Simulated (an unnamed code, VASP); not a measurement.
## PbO2 in VASP and in the unnamed code

```
CELL_PARAMETERS angstrom
4.99496 0.00000 0.00000
0.00000 4.99496 0.00000
0.00000 0.00000 3.40900
ATOMIC_POSITIONS crystal
Pb 0.00000 0.00000 0.00000
Pb 0.50000 0.50000 0.50000
O 0.30743 0.30743 0.00000
O 0.19257 0.80743 0.50000
O 0.80743 0.19257 0.50000
O 0.69257 0.69257 0.00000
```

Alike in both runs: task relaxation of cell and atoms; functional PBE; k mesh 8 × 8 × 10; occupations gaussian, width 0.01 eV; no spin polarisation.

|  | VASP | unnamed code |
| --- | --- | --- |
| version | VASP 6.6.1 | unnamed code |
| potentials or method | VASP PAW PBE potentials, release 64 (Pb_d, O) | scalar-relativistic, plane waves, PAW |
| plane-wave cutoff (eV) | 600 | 420 |
| valence electrons in the cell | 52 | 52 |

The unnamed code gave:

| Property | Result |
| --- | --- |
| relaxed volume (Å³/atom) | 14.81 |
| relaxed length of the cell vector where the two differ most in proportion (Å) | 3.443 |

Task: What did VASP give for the same quantities?

Result: Relaxed volume (Å³/atom): 14.83; relaxed length of the cell vector where the two differ most in proportion (Å): 3.447.

Neither program's run includes spin-orbit coupling.

How long it took:

|  | VASP | unnamed code |
| --- | --- | --- |
| wall time | not given | 17 s |
| run on | 1 core | 4 threads |
| processor | AMD EPYC 9R45 (Zen 5) | Intel Xeon 6975P-C (Granite Rapids) |
| launch command | `mpirun -np 1 vasp_std > vasp.out` | `dft run input.yaml --threads 4 --pin off --max-ram 10240MiB --backend cpu --events-out ev --progress --plain --runs-dir out` |

Each time is that of a single run on a host shared with other jobs, which can slow it. The unnamed code's time covers its whole relaxation, of 9 steps. The unnamed code was a development build.
